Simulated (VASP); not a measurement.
Set up this calculation in VASP 6.6.1, as the native input.

```yaml
Task: relaxation of cell and atoms
Functional: LDA
Potentials_or_basis: VASP PAW LDA potentials, release 64 (Si)
Cutoff: 500 eV
k_mesh: 12 × 12 × 12
Occupations: gaussian, width 0.02 eV
Spin: no spin polarisation
Dipole_correction: no
Further_INCAR_settings: ALGO = Normal; EDIFF = 1e-07; IBRION = 2; EDIFFG = -0.002; NSW = 100; ISIF = 3
```

The structure of Si lies in POSCAR:

```
Si
1.0
    0.0000000000      2.7007329263      2.7007329263
    2.7007329263      0.0000000000      2.7007329263
    2.7007329263      2.7007329263      0.0000000000
Si
2
Direct
    0.0000000000      0.0000000000      0.0000000000
    0.2500000000      0.2500000000      0.2500000000
```

The input as run:

INCAR

```
  PREC = Accurate
  ENCUT = 500
  EDIFF = 1E-7
  ISMEAR = 0
  SIGMA = 0.02
  LREAL = F
  LASPH = T
  NELM = 120
  ALGO = Normal
  ISIF = 3
  LWAVE = F
  LCHARG = F
  GGA = CA
  IBRION = 2
  NSW = 100
  EDIFFG = -0.002
  GGA_COMPAT = F
  NELMIN = 4
```

KPOINTS

```
Automatic mesh
0
Gamma
  12 12 12
```

Potentials or basis: VASP PAW LDA potentials, release 64 (Si).

Run with:

```sh
$ cat potpaw_LDA.64/Si/POTCAR > POTCAR
$ mpirun -np 1 vasp_std > vasp.out
```

Results of the run:

The relaxed volume is 19.71 Å³/atom, the relaxed cell is a = 3.820 Å, b = 3.820 Å, c = 3.820 Å, α = 60.00°, β = 60.00°, γ = 60.00° and the space group after relaxing (to 0.1 Å) is Fd-3m (No. 227). The energy gained by relaxing is 0.0 meV/atom, the ionic steps are 3 and the pressure after relaxing is 0.0 GPa. The band gap on the k mesh is 0.44 eV (least direct gap 2.53 eV).

Wall time 20 s on 1 thread of Intel Xeon 8481C, on a shared host, peak memory 0.14 GiB.
